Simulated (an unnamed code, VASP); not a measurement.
## La2GeW2: VASP beside the unnamed code

File POSCAR:

```
La2GeW2
1.0
    3.8731602700      0.0000000000      0.0000000000
   -1.9365796400      3.3542558800      0.0000000000
    0.0000000000      0.0000000000      9.4570888300
Ge W La
1 2 2
Direct
    0.0000000000      0.0000000000      0.5000000000
    0.3333000000      0.6667000000      0.8444100000
    0.6667000000      0.3333000000      0.1555900000
    0.3333000000      0.6667000000      0.3453400000
    0.6667000000      0.3333000000      0.6546600000
```

File INCAR.step1:

```
SYSTEM = La2GeW2
PREC = Accurate
ENCUT = 520
ISMEAR = -1
SIGMA = 0.011
LREAL = .FALSE.
LASPH = .TRUE.
NELM = 100
NBANDS = 40
GGA = PE
ALGO = Normal
EDIFF = 1E-4
LWAVE = .TRUE.
LCHARG = .FALSE.
```

INCAR.step2

```
SYSTEM = La2GeW2
PREC = Accurate
ENCUT = 520
EDIFF = 1E-7
ISMEAR = -1
SIGMA = 0.011
LREAL = .FALSE.
LASPH = .TRUE.
NELM = 100
ALGO = Normal
ISIF = 2
LWAVE = .FALSE.
LCHARG = .FALSE.
METAGGA = R2SCAN
LMIXTAU = .TRUE.
NBANDS = 40
ISTART = 1
```

The input KPOINTS:

```
regular mesh
0
G
  10 10 4
  0 0 0
```

Input for the unnamed code:

```yaml
crystal:
  lattice:
    - [3.87316027, 0.0, 0.0]
    - [-1.93657964, 3.35425588, 0.0]
    - [0.0, 0.0, 9.45708883]
  atoms:
    - { symbol: Ge, position: [0.0, 0.0, 0.5] }
    - { symbol: W, position: [0.3333, 0.6667, 0.84441] }
    - { symbol: W, position: [0.6667, 0.3333, 0.15559] }
    - { symbol: La, position: [0.3333, 0.6667, 0.34534] }
    - { symbol: La, position: [0.6667, 0.3333, 0.65466] }
  symmetry: { tolerance: 0.0003 }
kpoints:
  mp_grid: { grid: [10, 10, 4], shift: [0, 0, 0] }
  band_path:
    path:
      - [0.0, 0.0, 0.0]
      - [0.5, 1.2e-07, 0.0]
      - [0.33333333, 0.33333345, 0.0]
      - [0.0, 0.0, 0.0]
      - [0.0, 0.0, 0.5]
      - [0.5, 1.2e-07, 0.5]
      - [0.33333333, 0.33333345, 0.5]
      - [0.0, 0.0, 0.5]
    npoints: 7
magnetization:
  spin_polarized: false
scf:
  occupations: { method: fermi_dirac, width: 0.011 }
  lower_state_search: "off"
  max_iter: 200
hamiltonian:
  pseudopotentials: { kind: paw }
  xc: r2scan
basis:
  ecutwfc: 500
  fft_grid_basis: typed
output:
  forces: true
  stress: true
  eigenvalues: true
  bader: true
  populations: true
  elf: true
  write_potential: true
  volumetric_format: npy
  dos:
    e_range: [-12, 8]
    de: 0.05
    projected: { site_lists: { Ge: [Ge], La: [La], W: [W] } }
checkpoint:
  read: saved_state
```

Alike in both runs: task single point; functional r2SCAN; k mesh 10 × 10 × 4; occupations fermi-dirac, width 0.011 eV; no spin polarisation.

|  | VASP | unnamed code |
| --- | --- | --- |
| version | VASP 6.6.1 | unnamed code |
| potentials or method | VASP PAW PBE potentials, release 64 (Ge_d, W_sv, La) | PAW plane waves |
| plane-wave cutoff (eV) | 520 | 500 |
| valence electrons in the cell | 64 | 64 |

```csv
,VASP,unnamed code,unnamed code less VASP
pressure (GPa),7.4,7.2,-0.17
"traceless stress, the component that is largest in VASP (GPa)",2.23,2.15,-0.080
rms of the force components (eV/Å),1.845,1.859,+0.0139
```

VASP's potentials were made for PBE, not for r2SCAN. Atom by atom the forces differ by 0.036 eV/Å (rms over components). The unnamed code's warnings: structure snapped to symmetry.

Neither program's run includes spin-orbit coupling.
